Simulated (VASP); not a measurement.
Wanted: the native input for a VASP 6.6.1 run.

| Item | Value |
| --- | --- |
| Task | single point |
| Functional | PBE |
| Dispersion | D3(BJ) |
| Potentials or basis | VASP PAW PBE potentials, release 64 (C) |
| Cutoff | 520 eV |
| k mesh | 15 × 15 × 1 |
| Occupations | gaussian, width 0.05 eV |
| Spin | no spin polarisation |
| Dipole correction | yes |
| Further INCAR settings | ALGO = Normal; EDIFF = 1e-06; NBANDS = 11; NELMDL = -8 |

The structure of C lies in POSCAR:

```
C
1.0
    2.4665238350      0.0000000000      0.0000000000
    1.2332619170      2.1360723000      0.0000000000
    0.0000000000      0.0000000000     20.0000001260
C
2
Direct
    0.0000000000      0.0000000000      0.4999999984
    0.6666666667      0.6666666667      0.5000000016
```

These files were run (other wordings do the same):

INCAR

```
SYSTEM = C
PREC = Accurate ; ENCUT = 520
EDIFF = 1E-6 ; ISMEAR = 0
SIGMA = 0.05 ; LREAL = .False.
LASPH = .True. ; NELM = 120
ALGO = Normal ; ISIF = 2
LWAVE = .False. ; LCHARG = .False.
LDIPOL = .True. ; IDIPOL = 3
DIPOL = 0.5 0.5 0.500 ; GGA = PE
IVDW = 12 ; NBANDS = 11
GGA_COMPAT = .False. ; NELMDL = -8
```

KPOINTS

```
Automatic mesh
0
Gamma
  15 15 1
  0 0 0
```

Potentials or basis: VASP PAW PBE potentials, release 64 (C).

Run with:

```console
$ cat potpaw_PBE.64/C/POTCAR > POTCAR
$ mpirun -np 1 vasp_std > vasp.out
```

Results of the run:

The band gap on the k mesh is zero (filled and empty bands touch) and the dispersion energy per atom is -0.089 eV.

It took 33 s on 1 thread of Intel(R) Xeon(R) Processor (Emerald Rapids) (shared host), peak memory 0.21 GiB.
